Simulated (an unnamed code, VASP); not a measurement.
# Two plane-wave programs on Ta

The input INCAR:

```
SYSTEM = Ta
PREC = Accurate
ENCUT = 600
EDIFF = 1E-7
ISMEAR = 0
SIGMA = 0.1
LREAL = .False.
LASPH = .True.
NELM = 100
ALGO = Normal
ISIF = 3
LWAVE = .False.
LCHARG = .False.
GGA = PE
IBRION = 2
NSW = 90
EDIFFG = -0.04
```

The input KPOINTS:

```
regular mesh
0
Gamma
  6 6 2
  0 0 0
```

Contents of POSCAR:

```
Ta
1.0
    3.2332056251      0.0000000000      0.0000000000
   -1.6166028125      2.8000382069      0.0000000000
    0.0000000000      0.0000000000      8.8058852390
Ta
4
Direct
    0.0000000000      0.0000000000      0.2500000000
    0.0000000000      0.0000000000      0.7500000000
    0.3333333333      0.6666666667      0.7500000000
    0.6666666667      0.3333333333      0.2500000000
```

Input for the unnamed code:

```yaml
crystal:
  lattice:
    - [3.2332056251, 0.0, 0.0]
    - [-1.6166028125, 2.8000382069, 0.0]
    - [0.0, 0.0, 8.805885239]
  atoms:
    - { symbol: Ta, position: [0.0, 0.0, 0.25] }
    - { symbol: Ta, position: [0.0, 0.0, 0.75] }
    - { symbol: Ta, position: [0.3333333333, 0.6666666667, 0.75] }
    - { symbol: Ta, position: [0.6666666667, 0.3333333333, 0.25] }
basis:
  ecutwfc: 420
kpoints:
  mp_grid: { grid: [6, 6, 2] }
hamiltonian:
  xc: pbe
scf:
  occupations: { method: gaussian, width: 0.1 }
  lower_state_search: "off"
output:
  forces: true
  stress: true
  eigenvalues: true
relax:
  adjacent_minimum: "off"
  f_tol: 0.04
  max_steps: 70
  cell: { stress_tol: 0.4 }
```

Alike in both runs: task relaxation of cell and atoms; functional PBE; k mesh 6 × 6 × 2; occupations gaussian, width 0.1 eV; no spin polarisation.

|  | VASP | unnamed code |
| --- | --- | --- |
| version | VASP 6.6.1 | unnamed code |
| potentials or method | VASP PAW PBE potentials, release 64 (Ta_pv) | scalar-relativistic, plane waves, PAW |
| plane-wave cutoff (eV) | 600 | 420 |
| valence electrons in the cell | 44 | 52 |

|  | VASP | unnamed code | unnamed code less VASP |
| --- | --- | --- | --- |
| gap on the k mesh at the Fermi level, each at its own relaxed structure (eV) | none | none | - |
| relaxed volume (Å³/atom) | 22.32 | 22.30 | -0.022 |
| relaxed length of the cell vector where the two differ most in proportion (Å) | 4.830 | 4.798 | -0.0313 |

A gap of «none» marks a metal or a gap that the smearing closes. VASP's potentials hold 44 valence electrons a cell and the unnamed code's 52, so a difference there can come from the potentials and not from the codes.

The k mesh is coarse, so the values compare programs but aren't converged. Neither program's run includes spin-orbit coupling.
